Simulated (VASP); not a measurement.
Runs of VASP 6.6.1 on Si2Ni (fluorite type). The structure is that of space group Fm-3m (No. 225), or close to it. The cells are those of the table. 

| task | cell | cutoff (eV) | gap on the mesh (eV) | pressure (GPa) |
| --- | --- | --- | --- | --- |
| relaxation of cell and atoms | relaxed to 55 GPa from a = 3.573 Å, angles 60.0°, 3 atoms | 600 | none | 55.0 |
| single point | a = 3.572 Å, angles 60.0°, 3 atoms | 520 | none | 54.7 |
| relaxation of cell and atoms | relaxed to 55 GPa from a = 3.574 Å, angles 60.0°, 3 atoms | 600 | none | 54.9 |
| single point | a = 3.573 Å, angles 60.0°, 3 atoms | 520 | none | (a) |
| single point | a = 3.574 Å, angles 60.0°, 3 atoms | 600 | none | 54.1 |

Alike in all rows: level PBE; potentials or basis VASP PAW PBE potentials, release 64 (Ni, Si); no spin polarisation; k mesh 11 × 11 × 11; smearing fermi-dirac 0.1 eV.

**Question.** Fill in the values left out.

**Answer.** (a) 54.6.

Caveats: the cell stands under pressure (at least some runs); the cell is relaxed towards a set pressure, so the run minimises the enthalpy, not the energy (at least some runs).

A gap of «none» marks levels without a gap at the run's occupations.

Wall time of the runs with 3 atoms in the input: PBE single point (3 runs), 14 to 29 s each; PBE cell relaxation (2 runs), 32 to 35 s each. They ran on one MPI rank of AMD EPYC 7R13 (Zen 3) or Intel Xeon 6975P-C (Granite Rapids). Launch command: `mpirun -np 1 vasp_std > vasp.out`. This isn't a like-for-like benchmark. The hosts were shared, so the times are rough.
